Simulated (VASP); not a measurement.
# In17Ga15As32 (P1) in VASP: single point with r2SCAN

Aim: the single point of In17Ga15As32 with r2SCAN.

Program: VASP 6.6.1. These are calculated values, not measurements. Logs are shortened: lines on timing, memory, paths and dates and some standing lists are left out, and cuts for length are marked.

## 1. The cell of the first run

The typed cell holds 64 atoms: a = 11.768 Å, b = 11.768 Å, c = 11.768 Å, α = 90.00°, β = 90.00°, γ = 90.00°.

## 2. Single point, r2SCAN

The input, POSCAR:

```
In17Ga15As32
1.0
   11.7675810000      0.0000000000      0.0000000000
    0.0000000000     11.7675810000      0.0000000000
    0.0000000000      0.0000000000     11.7675810000
In Ga As
17 15 32
Direct
    0.9972000000      0.9981270000      0.0010960000
    0.9982320000      0.5033480000      0.9961120000
    0.0027670000      0.5069290000      0.5050040000
    0.5023190000      0.0014600000      0.0083750000
    0.2549410000      0.2548010000      0.0047910000
    0.2549000000      0.2500700000      0.4976530000
    0.2524480000      0.7471170000      0.0026030000
    0.7453060000      0.2490910000      0.5010210000
    0.2465010000      0.9963920000      0.7441170000
    0.7461760000      0.9984300000      0.2522190000
    0.7528120000      0.9966980000      0.7476120000
    0.7420900000      0.5018540000      0.2482950000
    0.0034230000      0.2477390000      0.2516120000
    0.9972720000      0.2530900000      0.7518540000
    0.0018940000      0.7530990000      0.2542840000
    0.5026040000      0.2562300000      0.7505080000
    0.5015610000      0.7457200000      0.7465290000
    0.0021330000      0.9929660000      0.4999240000
    0.4978210000      0.9943620000      0.4926960000
    0.5014560000      0.5012070000      0.0028220000
    0.4970060000      0.5043170000      0.4980690000
    0.2525660000      0.7502840000      0.4991500000
    0.7453800000      0.2570930000      0.0012710000
    0.7457830000      0.7457180000      0.9966480000
    0.7469990000      0.7484490000      0.5020220000
    0.2544660000      0.9980410000      0.2571640000
    0.2576670000      0.5024280000      0.2532290000
    0.2527450000      0.5055950000      0.7482890000
    0.7472670000      0.5043280000      0.7513860000
    0.9975420000      0.7481170000      0.7456280000
    0.4984250000      0.2533180000      0.2509500000
    0.4978250000      0.7479820000      0.2541310000
    0.1346730000      0.1155250000      0.1315750000
    0.1156940000      0.1214110000      0.6169640000
    0.1306060000      0.6178000000      0.1343110000
    0.1343280000      0.6348670000      0.6320290000
    0.6258780000      0.1417010000      0.1288990000
    0.6143270000      0.1143750000      0.6183660000
    0.6157630000      0.6330280000      0.1192610000
    0.6296460000      0.6176970000      0.6178560000
    0.3836960000      0.3839130000      0.1334200000
    0.3755920000      0.3896910000      0.6245690000
    0.3755660000      0.8740910000      0.1402880000
    0.3762650000      0.8732560000      0.6121960000
    0.8698880000      0.3701990000      0.1208130000
    0.8664860000      0.3832350000      0.6310920000
    0.8651030000      0.8650720000      0.1189550000
    0.8802730000      0.8665650000      0.6169970000
    0.3833820000      0.1199570000      0.3681440000
    0.3747780000      0.1232770000      0.8737980000
    0.3749260000      0.6267060000      0.3765180000
    0.3771510000      0.6132390000      0.8756320000
    0.8813160000      0.1169340000      0.3831420000
    0.8656580000      0.1331620000      0.8833110000
    0.8672180000      0.6310340000      0.3804870000
    0.8677480000      0.6319010000      0.8668780000
    0.1322210000      0.3841090000      0.3703240000
    0.1336370000      0.3826580000      0.8680080000
    0.1337090000      0.8799880000      0.3824730000
    0.1172600000      0.8656250000      0.8688680000
    0.6099960000      0.3756810000      0.3763400000
    0.6304930000      0.3856690000      0.8820500000
    0.6192170000      0.8657090000      0.3805570000
    0.6283740000      0.8696990000      0.8806130000
```

The input, INCAR.step1:

```
PREC = Accurate ; ENCUT = 550
ISMEAR = -1 ; SIGMA = 0.05
LREAL = Auto ; LASPH = True
NELM = 120 ; NBANDS = 326
GGA = PE ; ALGO = Normal
EDIFF = 1E-5 ; LWAVE = True
LCHARG = False ; GGA_COMPAT = False
```

The input, INCAR.step2:

```
PREC = Accurate ; ENCUT = 550
EDIFF = 1E-6 ; ISMEAR = -1
SIGMA = 0.05 ; LREAL = Auto
LASPH = True ; NELM = 120
ALGO = Normal ; ISIF = 2
LWAVE = False ; LCHARG = True
METAGGA = R2SCAN ; LMIXTAU = True
LELF = True ; LVHAR = True
NBANDS = 326 ; ISTART = 1
GGA_COMPAT = False
```

The input, KPOINTS:

```
regular mesh
0
Gamma
  1 1 1
```

Potentials or basis: VASP PAW PBE potentials, release 64 (In_d, Ga_d, As).

On the command line:

```console
$ cat potpaw_PBE.64/In_d/POTCAR potpaw_PBE.64/Ga_d/POTCAR potpaw_PBE.64/As/POTCAR > POTCAR
$ cp INCAR.step1 INCAR
$ mpirun -np 1 vasp_gam > vasp.out
$ cp INCAR.step2 INCAR
$ mpirun -np 1 vasp_gam > vasp.out
```

OUTCAR:

```text
PREC = Accurate
   ENCUT = 550
   EDIFF = 1E-6
   ISMEAR = -1
   LREAL = Auto
   LASPH = True
   NELM = 120
   ISIF = 2
   METAGGA = R2SCAN
   ISTART = 1

 ion  position               nearest neighbor table
   1  0.997  0.998  0.001-  47 2.61  54 2.62  60 2.62  33 2.62
   2  0.998  0.503  0.996-  58 2.61  35 2.62  45 2.62  56 2.64
   3  0.003  0.507  0.505-  55 2.61  46 2.63  36 2.63  57 2.63
   4  0.502  0.001  0.008-  50 2.61  37 2.62  64 2.62  43 2.62
   5  0.255  0.255  0.005-  50 2.60  58 2.63  41 2.63  33 2.63
   6  0.255  0.250  0.498-  57 2.61  34 2.64  42 2.64  49 2.64
[... 56 lines left out ...]
  63  0.619  0.866  0.381-  19 2.46  32 2.48  25 2.49  10 2.64
  64  0.628  0.870  0.881-  24 2.43  11 2.61  17 2.62   4 2.62

  LATTYP: Found a simple cubic cell.
 ALAT       =    11.7675810000

  Lattice vectors:

 A1 = (  11.7675810000,   0.0000000000,   0.0000000000)
 A2 = (   0.0000000000,  11.7675810000,   0.0000000000)
 A3 = (   0.0000000000,   0.0000000000,  11.7675810000)

Analysis of symmetry for initial positions (statically):
=====================================================================
 Subroutine PRICEL returns:
 Original cell was already a primitive cell.

 Routine SETGRP: Setting up the symmetry group for a
 simple cubic supercell.

 Subroutine GETGRP returns: Found  1 space group operations
 (whereof  1 operations were pure point group operations)
 out of a pool of 48 trial point group operations.

The static configuration has the point symmetry C_1 .

Analysis of symmetry for dynamics (positions and initial velocities):
=====================================================================
 Subroutine PRICEL returns:
 Original cell was already a primitive cell.

 Routine SETGRP: Setting up the symmetry group for a
 simple cubic supercell.

 Subroutine GETGRP returns: Found  1 space group operations
 (whereof  1 operations were pure point group operations)
 out of a pool of 48 trial point group operations.

The dynamic configuration has the point symmetry C_1 .

 Subroutine INISYM returns: Found  1 space group operations
 (whereof  1 operations are pure point group operations),
 and found     1 'primitive' translations

----------------------------------------------------------------------------------------
[... 190 lines left out ...]
   LASPH  =      T    aspherical Exc in radial PAW
   ENCUT  =  550.0 eV  40.42 Ry    6.36 a.u.  22.50 22.50 22.50*2*pi/ulx,y,z
   NELM   =    120;   NELMIN=  2; NELMDL=  0     # of ELM steps
   EDIFF  = 0.1E-05   stopping-criterion for ELM
   LREAL  =      T    real-space projection
   EDIFFG = 0.1E-04   stopping-criterion for IOM
   NSW    =      0    number of steps for IOM
[... 5 lines left out ...]
   TEBEG  =    0.0;   TEEND  =   0.0 temperature during run
   PSTRESS=    0.0 pullay stress
   NELECT =     576.0000    total number of electrons
   NUPDOWN=      -1.0000    fix difference up-down
   EMIN   =  10.00;   EMAX   =-10.00  energy-range for DOS
   EFERMI =   0.00;   METHOD = LEGACY
   ISMEAR =    -1;   SIGMA  =   0.05  broadening in eV -4-tet -1-fermi 0-gaus
   EFERMI_NEDOS =   21; number of points for ismear=-14 and -15
   IALGO  =     38    algorithm
   IMIX   =      4    mixing-type and parameters
     AMIX     =   0.40;   BMIX     =  1.00
     AMIX_MAG =   1.60;   BMIX_MAG =  1.00
  volume/ion in A,a.u.               =      25.46       171.82
  Fermi-wavevector in a.u.,A,eV,Ry     =   1.157520  2.187395 18.229797  1.339852
  Thomas-Fermi vector in A             =   2.294131
   LORBIT       =      0    0 simple, 1 ext, 2 COOP (PROOUT), +10 PAW based schemes
   METAGGA = R2SCAN    functional components
   LHFCALC =     F    Hartree Fock is set to
   AEXX    =    0.0000 exact exchange contribution
   IVDW    =     0    specifies the selected vdW correction
   LEPSILON=     F    determine dielectric tensor
   LRPA    =     F    only Hartree local field effects (RPA)
 non-spin polarized calculation
  energy-cutoff  :      550.00
  volume of cell :     1629.53
 maximum number of plane-waves:     23917
 NGX is ok and might be reduce to    90
   NGX = 45   NGY = 45   NGZ = 45

 number of electron     576.0000096 magnetization

 Free energy of the ion-electron system (eV)
  ---------------------------------------------------
  ext. energy  EPLUGINS =         0.00000000
  ---------------------------------------------------
  free energy    TOTEN  =     -1046.75675857 eV

  energy without entropy =    -1046.72682233  energy(sigma->0) =    -1046.74179045

 E-fermi :   4.2342     XC(G=0):  -9.8650

 val. band max:        4.0168965685   @ k =   0.0000   0.0000   0.0000
 cond. band min:       4.4086073299   @ k =   0.0000   0.0000   0.0000
 fundamental gap:      0.3917107614
 Fermi energy:         4.2342239536

 k-point     1 :       0.0000    0.0000    0.0000
  band No.  band energies     occupation
      1     -11.3636      2.00000
      2     -11.3574      2.00000
      3     -11.3556      2.00000
      4     -11.3513      2.00000
      5     -11.3460      2.00000
      6     -11.3439      2.00000
[... 292 lines left out ...]
    299       6.1044      0.00000
    300       6.3523      0.00000
 [bands above 300 left out]

------------------------ aborting loop because EDIFF is reached ----------------------------------------

  FORCE on cell =-STRESS in cart. coord.  units (eV):
  Direction    XX          YY          ZZ          XY          YZ          ZX
  --------------------------------------------------------------------------------------
  -------------------------------------------------------------------------------------
  Total        6.0671393      6.6770883      6.3809898      0.2124865      0.4977593      0.4879819
  in kB        5.9653092      6.5650209      6.2738921      0.2089202      0.4894050      0.4797917
  external PRESSURE =       6.2680741 kB  Pullay stress =       0.0000000 kB

 VOLUME and BASIS-vectors are now :
 -----------------------------------------------------------------------------
  energy-cutoff  :      550.00
  volume of cell :     1629.53
      direct lattice vectors                 reciprocal lattice vectors
    11.767581000  0.000000000  0.000000000     0.084979232  0.000000000  0.000000000
     0.000000000 11.767581000  0.000000000     0.000000000  0.084979232  0.000000000
     0.000000000  0.000000000 11.767581000     0.000000000  0.000000000  0.084979232

 POSITION                                       TOTAL-FORCE (eV/Angst)
 -----------------------------------------------------------------------------------
     11.73463     11.74554      0.01290        -0.011061     -0.049440     -0.011241
     11.74678      5.92319     11.72183         0.001763     -0.020938      0.026167
      0.03256      5.96533      5.94268        -0.022693     -0.001861     -0.022573
      5.91108      0.01718      0.09855        -0.018486      0.008161     -0.040711
      3.00004      2.99839      0.05638         0.006781     -0.013030     -0.014339
      2.99956      2.94272      5.85617        -0.017521      0.008642     -0.001008
[... 56 lines left out ...]
      7.28669     10.18730      4.47824        -0.011356     -0.032014      0.036429
      7.39444     10.23425     10.36268         0.024329     -0.031993      0.018576
 -----------------------------------------------------------------------------------
    total drift:                               -0.037808      0.001565     -0.017680

  FREE ENERGIE OF THE ION-ELECTRON SYSTEM (eV)
  ---------------------------------------------------
  free  energy   TOTEN  =     -1046.7567585653 eV

  energy  without entropy=    -1046.7268223306  energy(sigma->0) =    -1046.74179045
```

Wall time 2 h (1 thread of Intel Xeon 8259CL, shared host); peak memory 1.6 GiB.

What came out:

| Item | Value |
| --- | --- |
| Free energy | -1046.7568 eV |
| Pressure | 0.6 GPa |
| Largest force | 0.084 eV/Å |

Forces on the atoms (eV/Å):
```
In  -0.011 -0.049 -0.011
In   0.002 -0.021  0.026
In  -0.023 -0.002 -0.023
In  -0.018  0.008 -0.041
In   0.007 -0.013 -0.014
In  -0.018  0.009 -0.001
In  -0.027 -0.020  0.011
In  -0.037 -0.002 -0.005
In  -0.004 -0.014 -0.010
In   0.014 -0.047 -0.006
In  -0.055  0.000  0.005
In   0.000  0.005  0.014
In  -0.017  0.004 -0.029
In   0.003 -0.023 -0.045
In  -0.024 -0.025 -0.021
In  -0.022 -0.033 -0.007
In  -0.002 -0.013 -0.004
Ga  -0.036  0.039 -0.001
Ga   0.000 -0.018  0.027
Ga  -0.025  0.050 -0.012
Ga   0.028 -0.013  0.019
Ga   0.035  0.032 -0.005
Ga   0.018 -0.049 -0.006
Ga  -0.027  0.023 -0.008
Ga   0.017 -0.034 -0.051
Ga   0.043  0.012 -0.043
Ga  -0.032  0.035  0.004
Ga   0.036 -0.048  0.035
Ga   0.001  0.036 -0.048
Ga  -0.014  0.025  0.009
Ga   0.002  0.011  0.014
Ga   0.002  0.021  0.020
As   0.034 -0.061  0.047
As   0.001  0.031  0.042
As   0.022 -0.039  0.028
As   0.000 -0.018 -0.016
As  -0.033  0.067 -0.036
As   0.024  0.003  0.014
As  -0.012  0.043 -0.031
As   0.048 -0.011 -0.021
As  -0.018 -0.018 -0.015
As  -0.031  0.033 -0.011
As  -0.023 -0.007  0.022
As   0.028  0.028 -0.035
As   0.043  0.021  0.027
As  -0.044  0.022  0.026
As   0.023  0.002  0.024
As   0.060 -0.009 -0.006
As   0.037 -0.006 -0.016
As   0.014  0.010  0.018
As  -0.008  0.002  0.002
As   0.035 -0.033  0.054
As   0.035 -0.053  0.021
As  -0.045  0.055  0.016
As  -0.044  0.006  0.021
As  -0.002  0.034 -0.032
As   0.006  0.020 -0.035
As   0.056  0.027 -0.047
As  -0.014  0.004 -0.007
As  -0.002  0.035  0.036
As  -0.023  0.025  0.064
As   0.004 -0.032 -0.004
As  -0.011 -0.032  0.036
As   0.024 -0.032  0.019
```

Levels at points of the mesh, in eV from the Fermi level:
```csv
k point,band 285,band 286,band 287,band 288,band 289,band 290,band 291,band 292
"(0.00, 0.00, 0.00)",-1.11,-0.24,-0.23,-0.22,0.17,0.94,0.98,1.01
```

Caveat: the k points lie up to 0.53 Å⁻¹ apart; the PAW data sets were made with another functional, which shifts forces and pressure a little; spin-orbit coupling is left out, which moves the levels of the heavy elements.
